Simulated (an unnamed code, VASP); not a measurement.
# Two plane-wave programs on AlCu3

INCAR

```
PREC = Accurate
ENCUT = 520
EDIFF = 1E-6
ISMEAR = 0
SIGMA = 0.15
LREAL = False
LASPH = True
NELM = 60
ALGO = Fast
ISIF = 2
LWAVE = False
LCHARG = False
NBANDS = 26
```

KPOINTS

```
regular mesh
0
Gamma
  14 14 14
```

File POSCAR:

```
AlCu3
1.0
    0.1114955366      2.7873884153      2.7873884153
    2.7873884153      0.1114955366      2.7873884153
    2.7873884153      2.7873884153      0.1114955366
Al Cu
1 3
Direct
    0.0000000000      0.0000000000      0.0000000000
    0.5000000000      0.5000000000      0.5000000000
    0.2500000000      0.2500000000      0.2500000000
    0.7500000000      0.7500000000      0.7500000000
```

Input for the unnamed code:

```yaml
crystal:
  lattice:
    - [0.1114955366, 2.7873884153, 2.7873884153]
    - [2.7873884153, 0.1114955366, 2.7873884153]
    - [2.7873884153, 2.7873884153, 0.1114955366]
  atoms:
    - { symbol: Al, position: [0.0, 0.0, 0.0] }
    - { symbol: Cu, position: [0.5, 0.5, 0.5] }
    - { symbol: Cu, position: [0.25, 0.25, 0.25] }
    - { symbol: Cu, position: [0.75, 0.75, 0.75] }
basis:
  ecutwfc: 520.0
kpoints:
  mp_grid: { grid: [14, 14, 14] }
hamiltonian:
  xc: lda
  pseudopotentials: { kind: paw, paw: { folder: soft_1 } }
scf:
  occupations: { method: gaussian, width: 0.15 }
output:
  forces: true
  stress: true
  eigenvalues: true
```

Alike in both runs: task single point; functional LDA; k mesh 14 × 14 × 14; occupations gaussian, width 0.15 eV; no spin polarisation.

|  | VASP | unnamed code |
| --- | --- | --- |
| version | VASP 6.6.1 | unnamed code |
| potentials or method | VASP PAW LDA potentials, release 64 (Al, Cu) | scalar-relativistic, plane waves, PAW |
| plane-wave cutoff (eV) | 520 | 520 |
| valence electrons in the cell | 36 | 60 |

|  | VASP | unnamed code | unnamed code less VASP |
| --- | --- | --- | --- |
| gap on the k mesh at the Fermi level (eV) | none | none | - |
| rms of the force components (eV/Å) | 0.011 | 0.013 | +0.0016 |

The unnamed code warns that its potentials were made for another functional, while VASP's fit it. LDA's correlation is that of Perdew and Zunger in VASP and of Perdew and Wang (1992) in the unnamed code. Atom by atom the forces differ by 0.002 eV/Å (rms over components). A gap of «none» marks a metal or a gap that the smearing closes. VASP's potentials hold 36 valence electrons a cell and the unnamed code's 60, so a difference there can come from the potentials and not from the codes.

Cost of the runs:

|  | unnamed code | VASP |
| --- | --- | --- |
| wall time | 41 s | not given |
| run on | 2 threads | 1 core |
| processor | Arm Neoverse N1 | Intel Xeon 6975P-C (Granite Rapids) |
| launch command | `dft run input.yaml --threads 2 --pin off --max-ram 4096MiB --backend cpu --events-out ev --progress --plain --runs-dir out` | `mpirun -np 1 vasp_std > vasp.out` |

Each time is that of a single run on a host shared with other jobs, which can slow it. A run may also have computed things that aren't shown. The unnamed code was a development build. These times show the scale of the cost.
